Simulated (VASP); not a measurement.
# Cr2O3 (R-3c) in VASP: single point with PBEsol

Aim: the single point of Cr2O3 with PBEsol.

All numbers are computed with VASP 6.6.1; they aren't measurements. Logs are shortened: lines on timing, memory, paths and dates and some standing lists are left out, and cuts for length are marked.

### 1 The cell of the first run

It takes space group R-3c (No. 167, trigonal). Conventional cell: a = 4.957 Å, b = 4.957 Å, c = 13.592 Å, α = 90.00°, β = 90.00°, γ = 120.00°. Cr (site symmetry 3) has 6 O at 1.96 to 2.01 Å and 1 Cr at 2.65 Å within 2.7 Å. O (site symmetry 2) has 4 Cr at 1.96 to 2.01 Å and 12 O at 2.63 to 2.99 Å within 3.0 Å.

### 2 Single point, PBEsol

INCAR

```
SYSTEM = Cr2O3
PREC = Accurate
ENCUT = 520
EDIFF = 1E-6
ISMEAR = -1
SIGMA = 0.05
LREAL = .False.
LASPH = .True.
NELM = 80
ALGO = Normal
ISIF = 2
LWAVE = .False.
LCHARG = .False.
GGA = PS
NBANDS = 53
```

KPOINTS

```
Automatic mesh
0
Gamma
  7 7 7
  0 0 0
```

POSCAR

```
Cr2O3
1.0
    2.4785000000      1.4309626422      4.5307666667
   -2.4785000000      1.4309626422      4.5307666667
    0.0000000000     -2.8619252844      4.5307666667
Cr O
4 6
Direct
    0.3474800000      0.3474800000      0.3474800000
    0.1525200000      0.1525200000      0.1525200000
    0.6525200000      0.6525200000      0.6525200000
    0.8474800000      0.8474800000      0.8474800000
    0.5558000000      0.2500000000      0.9442000000
    0.2500000000      0.9442000000      0.5558000000
    0.9442000000      0.5558000000      0.2500000000
    0.4442000000      0.7500000000      0.0558000000
    0.7500000000      0.0558000000      0.4442000000
    0.0558000000      0.4442000000      0.7500000000
```

Potentials or basis: VASP PAW PBE potentials, release 64 (Cr_pv, O).

Launch:

```
cat potpaw_PBE.64/Cr_pv/POTCAR potpaw_PBE.64/O/POTCAR > POTCAR
mpirun -np 1 vasp_std > vasp.out
```

OUTCAR:

```text
SYSTEM = Cr2O3
   PREC = Accurate
   ENCUT = 520
   EDIFF = 1E-6
   ISMEAR = -1
   LREAL = .False.
   LASPH = .True.
   NELM = 80
   ISIF = 2
   GGA = PS

 ion  position               nearest neighbor table
   1  0.347  0.347  0.347-   9 1.96  10 1.96   8 1.96   7 2.01   5 2.01   6 2.01   2 2.65   3 2.89
                             3 2.89   3 2.89
   2  0.153  0.153  0.153-   8 1.96  10 1.96   9 1.96   7 2.01   5 2.01   6 2.01   1 2.65   4 2.89
                             4 2.89   4 2.89
   3  0.653  0.653  0.653-   6 1.96   7 1.96   5 1.96  10 2.01   9 2.01   8 2.01   4 2.65   1 2.89
                             1 2.89   1 2.89
   4  0.847  0.847  0.847-   5 1.96   7 1.96   6 1.96  10 2.01   9 2.01   8 2.01   3 2.65   2 2.89
                             2 2.89   2 2.89
   5  0.556  0.250  0.944-   4 1.96   3 1.96   1 2.01   2 2.01
   6  0.250  0.944  0.556-   3 1.96   4 1.96   1 2.01   2 2.01
   7  0.944  0.556  0.250-   3 1.96   4 1.96   1 2.01   2 2.01
   8  0.444  0.750  0.056-   2 1.96   1 1.96   3 2.01   4 2.01
   9  0.750  0.056  0.444-   1 1.96   2 1.96   3 2.01   4 2.01
  10  0.056  0.444  0.750-   1 1.96   2 1.96   3 2.01   4 2.01

  LATTYP: Found a trigonal (rhomboedric) cell.
 ALAT       =     5.3589609927
 COS(alpha) =     0.5721942176

  Lattice vectors:

 A1 = (   2.4785000000,   1.4309626422,   4.5307666667)
 A2 = (  -2.4785000000,   1.4309626422,   4.5307666667)
 A3 = (   0.0000000000,  -2.8619252844,   4.5307666667)

Analysis of symmetry for initial positions (statically):
=====================================================================
 Subroutine PRICEL returns:
 Original cell was already a primitive cell.

 Routine SETGRP: Setting up the symmetry group for a
 trigonal (rhombohedral) supercell.

 Subroutine GETGRP returns: Found 12 space group operations
 (whereof  6 operations were pure point group operations)
 out of a pool of 12 trial point group operations.

The static configuration has the point symmetry S_6 .
 The point group associated with its full space group is D_3d.

Analysis of symmetry for dynamics (positions and initial velocities):
=====================================================================
 Subroutine PRICEL returns:
 Original cell was already a primitive cell.

 Routine SETGRP: Setting up the symmetry group for a
 trigonal (rhombohedral) supercell.

 Subroutine GETGRP returns: Found 12 space group operations
 (whereof  6 operations were pure point group operations)
 out of a pool of 12 trial point group operations.

The dynamic configuration has the point symmetry S_6 .
 The point group associated with its full space group is D_3d.

 Subroutine INISYM returns: Found 12 space group operations
 (whereof  6 operations are pure point group operations),
 and found     1 'primitive' translations

----------------------------------------------------------------------------------------

                                     Primitive cell

  volume of cell :      96.4140

  direct lattice vectors                    reciprocal lattice vectors
     2.478500000  1.430962642  4.530766667     0.201734920  0.116471711  0.073571066
    -2.478500000  1.430962642  4.530766667    -0.201734920  0.116471711  0.073571066
     0.000000000 -2.861925284  4.530766667     0.000000000 -0.232943421  0.073571066

  length of vectors
     5.358960993  5.358960993  5.358960993     0.244285364  0.244285364  0.244285364

  position of ions in fractional coordinates (direct lattice)
     0.347480000  0.347480000  0.347480000
     0.152520000  0.152520000  0.152520000
     0.652520000  0.652520000  0.652520000
     0.847480000  0.847480000  0.847480000
     0.555800000  0.250000000  0.944200000
     0.250000000  0.944200000  0.555800000
     0.944200000  0.555800000  0.250000000
     0.444200000  0.750000000  0.055800000
     0.750000000  0.055800000  0.444200000
     0.055800000  0.444200000  0.750000000

  ion indices of the primitive-cell ions
   primitive index   ion index
                 1           1
                 2           2
                 3           3
                 4           4
                 5           5
                 6           6
                 7           7
                 8           8
                 9           9
                10          10

----------------------------------------------------------------------------------------

 KPOINTS: Automatic mesh

Automatic generation of k-mesh.
 Grid dimensions read from file:
 generate k-points for:    7    7    7

 Generating k-lattice:

  Cartesian coordinates                     Fractional coordinates (reciprocal lattice)
     0.028819274  0.016638816  0.010510152     0.142857143  0.000000000  0.000000000
    -0.028819274  0.016638816  0.010510152     0.000000000  0.142857143  0.000000000
     0.000000000 -0.033277632  0.010510152     0.000000000  0.000000000  0.142857143

  Length of vectors
     0.034897909  0.034897909  0.034897909

  Shift w.r.t. Gamma in fractional coordinates (k-lattice)
     0.000000000  0.000000000  0.000000000

 Subroutine IBZKPT returns following result:
 ===========================================

 Found     44 irreducible k-points:

 Following reciprocal coordinates:
            Coordinates               Weight
  0.000000  0.000000  0.000000      1.000000
  0.142857 -0.000000  0.000000      6.000000
  0.285714  0.000000  0.000000      6.000000
  0.428571  0.000000  0.000000      6.000000
  0.142857  0.142857  0.000000      6.000000
  0.285714  0.142857 -0.000000     12.000000
[... 16 lines left out ...]
  0.285714  0.285714  0.142857      6.000000
  0.428571  0.285714  0.142857     12.000000
 [... further k-points ...]
   k-points           NKPTS =     44   k-points in BZ     NKDIM =     44   number of bands    NBANDS=     53
   number of dos      NEDOS =    301   number of ions     NIONS =     10
   total plane-waves  NPLWV =  64000
   dimension x,y,z NGX =    40 NGY =   40 NGZ =   40
   dimension x,y,z NGXF=    80 NGYF=   80 NGZF=   80
   ions per type =               4   6
   NGX,Y,Z   is equivalent  to a cutoff of  12.41, 12.41, 12.41 a.u.
   NGXF,Y,Z  is equivalent  to a cutoff of  24.82, 24.82, 24.82 a.u.
 SYSTEM =  Cr2O3
   PREC   = accura    normal or accurate (medium, high low for compatibility)
   ISTART =      0    job   : 0-new  1-cont  2-samecut
   ICHARG =      2    charge: 1-file 2-atom 10-const
   ISPIN  =      1    spin polarized calculation?
   LNONCOLLINEAR =      F non collinear calculations
   LSORBIT =      F    spin-orbit coupling
   LASPH  =      T    aspherical Exc in radial PAW
   ENCUT  =  520.0 eV  38.22 Ry    6.18 a.u.   9.96  9.96  9.96*2*pi/ulx,y,z
   NELM   =     80;   NELMIN=  2; NELMDL= -5     # of ELM steps
   EDIFF  = 0.1E-05   stopping-criterion for ELM
   LREAL  =      F    real-space projection
   EDIFFG = 0.1E-04   stopping-criterion for IOM
   NSW    =      0    number of steps for IOM
   IBRION =     -1    ionic relax: 0-MD 1-quasi-New 2-CG
   NFREE  =      0    steps in history (QN), initial steepest desc. (CG)
   ISIF   =      2    stress and relaxation
   ISYM   =      2    0-nonsym 1-usesym 2-fastsym
   POTIM  = 0.5000    time-step for ionic-motion
   TEBEG  =    0.0;   TEEND  =   0.0 temperature during run
   PSTRESS=    0.0 pullay stress
   NELECT =      84.0000    total number of electrons
   NUPDOWN=      -1.0000    fix difference up-down
   EMIN   =  10.00;   EMAX   =-10.00  energy-range for DOS
   EFERMI =   0.00;   METHOD = LEGACY
   ISMEAR =    -1;   SIGMA  =   0.05  broadening in eV -4-tet -1-fermi 0-gaus
   EFERMI_NEDOS =   21; number of points for ismear=-14 and -15
   IALGO  =     38    algorithm
   IMIX   =      4    mixing-type and parameters
     AMIX     =   0.40;   BMIX     =  1.00
     AMIX_MAG =   1.60;   BMIX_MAG =  1.00
  volume/ion in A,a.u.               =       9.64        65.06
  Fermi-wavevector in a.u.,A,eV,Ry     =   1.563584  2.954745 33.263452  2.444795
  Thomas-Fermi vector in A             =   2.666334
   LORBIT       =      0    0 simple, 1 ext, 2 COOP (PROOUT), +10 PAW based schemes
   GGA     = PS    functional components
   LHFCALC =     F    Hartree Fock is set to
   AEXX    =    0.0000 exact exchange contribution
   IVDW    =     0    specifies the selected vdW correction
   LEPSILON=     F    determine dielectric tensor
   LRPA    =     F    only Hartree local field effects (RPA)
 non-spin polarized calculation
  energy-cutoff  :      520.00
  volume of cell :       96.41
 maximum number of plane-waves:      2612
   NGX = 19   NGY = 19   NGZ = 19

 number of electron      83.9999994 magnetization

 Free energy of the ion-electron system (eV)
  ---------------------------------------------------
  ext. energy  EPLUGINS =         0.00000000
  ---------------------------------------------------
  free energy    TOTEN  =       -88.36996280 eV

  energy without entropy =      -88.24938029  energy(sigma->0) =      -88.30967155

 E-fermi :   7.4657     XC(G=0): -12.4611

 val. band max:        7.4630008546   @ k =   0.4286   0.0000   0.0000
 cond. band min:       7.4681188154   @ k =  -0.4286   0.4286   0.1429
 fundamental gap:      0.0051179608
 Fermi energy:         7.4657027967

 k-point     1 :       0.0000    0.0000    0.0000
  band No.  band energies     occupation
      1     -36.4786      2.00000
      2     -36.4231      2.00000
      3     -36.3520      2.00000
      4     -36.3520      2.00000
      5     -36.3202      2.00000
      6     -36.3202      2.00000
[... 45 lines left out ...]
     52       9.1023      0.00000
     53      10.5683      0.00000

 k-point     2 :       0.1429   -0.0000    0.0000
  band No.  band energies     occupation
      1     -36.4758      2.00000
      2     -36.4251      2.00000
      3     -36.3519      2.00000
      4     -36.3497      2.00000
      5     -36.3239      2.00000
      6     -36.3146      2.00000
[... 1224 lines left out ...]
 k-point    24 :       0.4286    0.2857    0.1429
  band No.  band energies     occupation
      1     -36.4598      2.00000
      2     -36.4305      2.00000
      3     -36.3614      2.00000
      4     -36.3423      2.00000
      5     -36.3247      2.00000
      6     -36.3064      2.00000
[... 45 lines left out ...]
     52       9.6482      0.00000
     53       9.7591      0.00000

 [... further k-points ...]

------------------------ aborting loop because EDIFF is reached ----------------------------------------

  FORCE on cell =-STRESS in cart. coord.  units (eV):
  Direction    XX          YY          ZZ          XY          YZ          ZX
  --------------------------------------------------------------------------------------
  -------------------------------------------------------------------------------------
  Total      -13.6374333    -13.6374333     -6.2195579      0.0000000      0.0000000      0.0000000
  in kB     -226.6225161   -226.6225161   -103.3546284      0.0000000      0.0000000      0.0000000
  external PRESSURE =    -185.5332202 kB  Pullay stress =       0.0000000 kB

 VOLUME and BASIS-vectors are now :
 -----------------------------------------------------------------------------
  energy-cutoff  :      520.00
  volume of cell :       96.41
      direct lattice vectors                 reciprocal lattice vectors
     2.478500000  1.430962642  4.530766667     0.201734920  0.116471711  0.073571066
    -2.478500000  1.430962642  4.530766667    -0.201734920  0.116471711  0.073571066
     0.000000000 -2.861925284  4.530766667     0.000000000 -0.232943421  0.073571066

 POSITION                                       TOTAL-FORCE (eV/Angst)
 -----------------------------------------------------------------------------------
      0.00000      0.00000      4.72305         0.000000     -0.000000     -0.842719
      0.00000      0.00000      2.07310         0.000000     -0.000000      0.842719
      0.00000      0.00000      8.86925         0.000000     -0.000000      0.842719
      0.00000      0.00000     11.51920         0.000000     -0.000000     -0.842719
      0.75793     -1.54916      7.92884         0.574070      0.994318     -0.000000
     -1.72057      0.11820      7.92884         0.574070     -0.994318     -0.000000
      0.96265      1.43096      7.92884        -1.148140     -0.000000     -0.000000
     -0.75793      1.54916      5.66346        -0.574070     -0.994318     -0.000000
      1.72057     -0.11820      5.66346        -0.574070      0.994318     -0.000000
     -0.96265     -1.43096      5.66346         1.148140     -0.000000     -0.000000
 -----------------------------------------------------------------------------------
    total drift:                                0.000000     -0.000000      0.000000

  FREE ENERGIE OF THE ION-ELECTRON SYSTEM (eV)
  ---------------------------------------------------
  free  energy   TOTEN  =       -88.3699628031 eV

  energy  without entropy=      -88.2493802913  energy(sigma->0) =      -88.30967155
```

Run time: 8.4 min. Hardware: 1 thread of AMD EPYC 7R13, shared host; peak memory 0.3 GiB.

Results:

```
Free energy            : -88.3700 eV
Pressure               : -18.6 GPa
Largest force          : 1.148 eV/Å
Band gap on the k mesh : zero (bands 42 and 43 overlap by 0.30 eV)
```

Forces in eV/Å, atoms in the order of the input:
```
Cr   0.000  0.000 -0.843
Cr   0.000  0.000  0.843
Cr   0.000  0.000  0.843
Cr   0.000  0.000 -0.843
O    0.574  0.994  0.000
O    0.574 -0.994  0.000
O   -1.148  0.000  0.000
O   -0.574 -0.994  0.000
O   -0.574  0.994  0.000
O    1.148  0.000  0.000
```

Stress tensor (GPa, compression positive):
```
-22.66   0.00   0.00
  0.00 -22.66   0.00
  0.00   0.00 -10.34
```

Levels at points of the mesh, in eV from the Fermi level:
| k point | band 39 | band 40 | band 41 | band 42 | band 43 | band 44 | band 45 | band 46 |
| --- | --- | --- | --- | --- | --- | --- | --- | --- |
| (0.00, 0.00, 0.00) | -0.75 | -0.30 | -0.30 | -0.25 | -0.24 | -0.24 | 0.52 | 0.52 |

Caveat: the cell stands under tension; the PAW data sets were made with another functional, which shifts forces and pressure a little; the run has no spin polarisation; semilocal functionals often make such compounds metallic where correlation or magnetic order opens a gap, which also shifts bond lengths.
